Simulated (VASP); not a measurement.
Input of a VASP 6.6.1 run:

File INCAR:

```
PREC     = Accurate       # precision mode
ENCUT    = 400            # plane-wave cutoff, eV
EDIFF    = 1E-6           # SCF threshold, eV
ISMEAR   = 0              # smearing method
SIGMA    = 0.05           # smearing width, eV
LREAL    = False          # projectors in reciprocal space
LASPH    = True           # aspherical terms in the spheres
NELM     = 120            # most SCF steps
ALGO     = Normal         # electronic algorithm
ISIF     = 2              # what is computed and relaxed
LWAVE    = False          # write WAVECAR
LCHARG   = False          # write CHGCAR
GGA      = PS             # functional
NBANDS   = 48             # bands
GGA_COMPAT= False
```

File KPOINTS:

```
Automatic mesh
0
Gamma
  2 2 2
```

The input POSCAR:

```
Si
1.0
    0.0000000000      5.4300000000      5.4300000000
    5.4300000000      0.0000000000      5.4300000000
    5.4300000000      5.4300000000      0.0000000000
Si
17
Direct
    0.0007592081      0.0005247698     -0.0095761510
    0.1218675875      0.1222184162      0.1201182320
   -0.0085577348     -0.0084748619      0.4913501842
    0.1155902394      0.1154488029      0.6157539595
    0.0180475138      0.4935946593     -0.0066860037
    0.1656514733      0.6065930939      0.1071407919
    0.0008786372      0.4900950276      0.5011349908
    0.1223369245      0.6203155617      0.6219220074
    0.4932546961      0.0184287293     -0.0068976059
    0.6068286372      0.1653549724      0.1071196133
    0.4902461326      0.0005929098      0.5010837017
    0.6202227440      0.1224728361      0.6217076427
    0.5240360037      0.5237308471      0.0243866483
    0.6512858195      0.6517081031      0.1507924494
    0.4937157459      0.4938433702      0.5176015654
    0.6068783610      0.6066216390      0.6659899632
    0.7884788214      0.7881821363      0.2888243094
```

Potentials or basis: VASP PAW PBE potentials, release 64 (Si).

Command:

```console
$ cat potpaw_PBE.64/Si/POTCAR > POTCAR
$ mpirun -np 1 vasp_std > vasp.out
```

Question: What does it give for the largest force?

Answer: 0.024 eV/Å.

Question: What does it give for the pressure?

Answer: 2.4 GPa.

Question: Predict the band gap on the k mesh.

Answer: Zero (bands 34 and 35 overlap by 0.09 eV).

Forces on the atoms (eV/Å):
```
Si   0.005  0.003  0.014
Si   0.001  0.005  0.006
Si  -0.006 -0.006 -0.006
Si  -0.003 -0.004 -0.002
Si  -0.009  0.001 -0.001
Si   0.001 -0.006 -0.005
Si  -0.001  0.009  0.002
Si   0.004  0.002  0.000
Si   0.003 -0.004  0.002
Si  -0.006 -0.003 -0.006
Si   0.011  0.000  0.005
Si   0.004  0.006 -0.002
Si   0.014  0.013  0.015
Si  -0.002  0.003 -0.008
Si  -0.003 -0.002 -0.015
Si  -0.004 -0.004  0.006
Si  -0.008 -0.012 -0.004
```

Caveat: the k points lie up to 0.50 Å⁻¹ apart; the PAW data sets were made with another functional, which shifts forces and pressure a little.

Time and hardware: the PBEsol single point behind this (17 atoms in its input) took 59 s on one MPI rank of Intel Xeon 8481C. The host was shared with other jobs, which can slow a run.
